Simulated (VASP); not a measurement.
Write the native input for VASP 6.6.1 that does the following.

```
Task                   : single point
Functional             : PBE
Potentials or basis    : VASP PAW PBE potentials, release 64 (Zn, O)
Cutoff                 : 600 eV
k mesh                 : 6 × 6 × 4
Occupations            : gaussian, width 0.1 eV
Spin                   : no spin polarisation
Dipole correction      : no
Further INCAR settings : ALGO = Normal; EDIFF = 1e-06; NBANDS = 26
```

The structure of ZnO lies in POSCAR:

```
ZnO
1.0
    3.2796149888      0.0000000000      0.0000000000
   -1.6398074944      2.8402298949      0.0000000000
    0.0000000000      0.0000000000      5.2887557545
Zn O
2 2
Direct
    0.6666666667      0.3333333333      0.5003047209
    0.3333333333      0.6666666667      0.0003047209
    0.6666666667      0.3333333333      0.8800052791
    0.3333333333      0.6666666667      0.3800052791
```

One way to write it, as run:

INCAR

```
ALGO = Normal ; EDIFF = 1E-6
ENCUT = 600 ; GGA = PE
GGA_COMPAT = F ; ISIF = 2
ISMEAR = 0 ; LASPH = T
LCHARG = F ; LREAL = F
LWAVE = F ; NBANDS = 26
NELM = 120 ; PREC = Accurate
SIGMA = 0.1
```

KPOINTS

```
k-points
0
Gamma
  6 6 4
```

Potentials or basis: VASP PAW PBE potentials, release 64 (Zn, O).

Command:

```sh
$ cat potpaw_PBE.64/Zn/POTCAR potpaw_PBE.64/O/POTCAR > POTCAR
$ mpirun -np 1 vasp_std > vasp.out
```

Results of the run:

```json
{
 "Pressure": "0.8 GPa",
 "Largest force": "0.013 eV/Å",
 "Band gap on the k mesh": "0.73 eV"
}
```

Caveat: semilocal functionals underestimate gaps, and a narrow one can read as zero.

It took 39 s on 1 thread of Intel Xeon 8481C, with other jobs on the host, peak memory 0.18 GiB.
